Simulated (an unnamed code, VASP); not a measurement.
# Sn32O31: VASP beside the unnamed code

```
CELL_PARAMETERS angstrom
-6.71001 0.00000 -8.44394
-6.71001 0.00000 8.44394
6.71001 11.34821 0.00000
ATOMIC_POSITIONS crystal
Sn 0.92748 0.18895 0.11630
Sn 0.93133 0.68582 0.61676
Sn 0.42837 0.18756 0.11421
Sn 0.92971 0.18361 0.61685
Sn 0.68267 0.43316 0.61534
Sn 0.43382 0.68704 0.61781
Sn 0.92696 0.68596 0.11433
Sn 0.67843 0.93650 0.11550
Sn 0.43045 0.18460 0.61486
Sn 0.16106 0.43751 0.59855
Sn 0.67609 0.43725 0.11328
Sn 0.42819 0.68648 0.11449
Sn 0.17773 0.93738 0.11496
Sn 0.67809 0.93572 0.61383
Sn 0.17907 0.43718 0.11539
Sn 0.18299 0.93270 0.61552
Sn 0.06507 0.07251 0.38728
Sn 0.06307 0.57129 0.88434
Sn 0.56572 0.07041 0.38326
Sn 0.06191 0.07308 0.88566
Sn 0.81306 0.32095 0.88399
Sn 0.56078 0.57174 0.88285
Sn 0.07039 0.55770 0.38944
Sn 0.81665 0.81957 0.38593
Sn 0.56324 0.07094 0.88397
Sn 0.31119 0.32225 0.88274
Sn 0.83122 0.31974 0.38960
Sn 0.56625 0.57018 0.38611
Sn 0.31308 0.81741 0.38326
Sn 0.81269 0.82387 0.88574
Sn 0.31496 0.32329 0.38800
Sn 0.31327 0.82150 0.88440
O 0.03750 0.90899 0.94638
O 0.53949 0.40747 0.44869
O 0.03833 0.40790 0.94633
O 0.78604 0.65934 0.94590
O 0.53864 0.90816 0.94646
O 0.04184 0.91014 0.44938
O 0.79131 0.15336 0.44669
O 0.53591 0.40756 0.94338
O 0.28816 0.65734 0.94532
O 0.79114 0.65682 0.44804
O 0.53874 0.90480 0.44351
O 0.28962 0.15754 0.44680
O 0.78849 0.15800 0.94628
O 0.29369 0.65549 0.44740
O 0.28659 0.16002 0.94576
O 0.84330 0.96406 0.05573
O 0.84698 0.46022 0.55416
O 0.34069 0.96237 0.05282
O 0.84405 0.95929 0.55476
O 0.59412 0.20861 0.55309
O 0.34191 0.46238 0.55709
O 0.84005 0.46120 0.05196
O 0.59171 0.71124 0.05284
O 0.34483 0.95909 0.55285
O 0.09387 0.21547 0.55579
O 0.59084 0.21197 0.05191
O 0.34165 0.46130 0.05275
O 0.09064 0.71223 0.05279
O 0.59587 0.71100 0.55527
O 0.09178 0.21252 0.05567
O 0.09362 0.70733 0.55361
```

Alike in both runs: task single point; functional PBE; k mesh 1 × 1 × 1; occupations gaussian, width 0.05 eV; collinear spin.

|  | VASP | unnamed code |
| --- | --- | --- |
| version | VASP 6.6.1 | unnamed code |
| potentials or method | VASP PAW PBE potentials, release 64 (Sn_d, O) | scalar-relativistic, plane waves, PAW |
| plane-wave cutoff (eV) | 520 | 420 |
| valence electrons in the cell | 634 | 634 |

|  | VASP | unnamed code | unnamed code less VASP |
| --- | --- | --- | --- |
| gap on the k mesh at the Fermi level (eV) | 1.18 | 1.18 | +0.005 |
| rms of the force components (eV/Å) | 0.039 | 0.013 | -0.0257 |
| net moment per atom (μB) | 0.00 | 0.00 | 0.000 |

Atom by atom the forces differ by 0.035 eV/Å (rms over components). The unnamed code's warnings: seeded moment not kept.

Run times:

|  | VASP | unnamed code |
| --- | --- | --- |
| wall time | not given | 101 s |
| run on | 1 MPI rank | 8 threads |
| processor | AMD EPYC 7R13 (Zen 3) | Arm Neoverse V1 |
| GPUs | 1 NVIDIA H100 GPU | none |
| launch command | `mpirun -np 1 vasp_gam > vasp.out` | `dft run input.yaml --threads 8 --pin off --max-ram 16384MiB --backend cpu --events-out ev --progress --plain --runs-dir out` |

Each run was timed once on a host shared with other jobs, which can slow it. A time includes anything else that the run computed. The unnamed code was a development build.
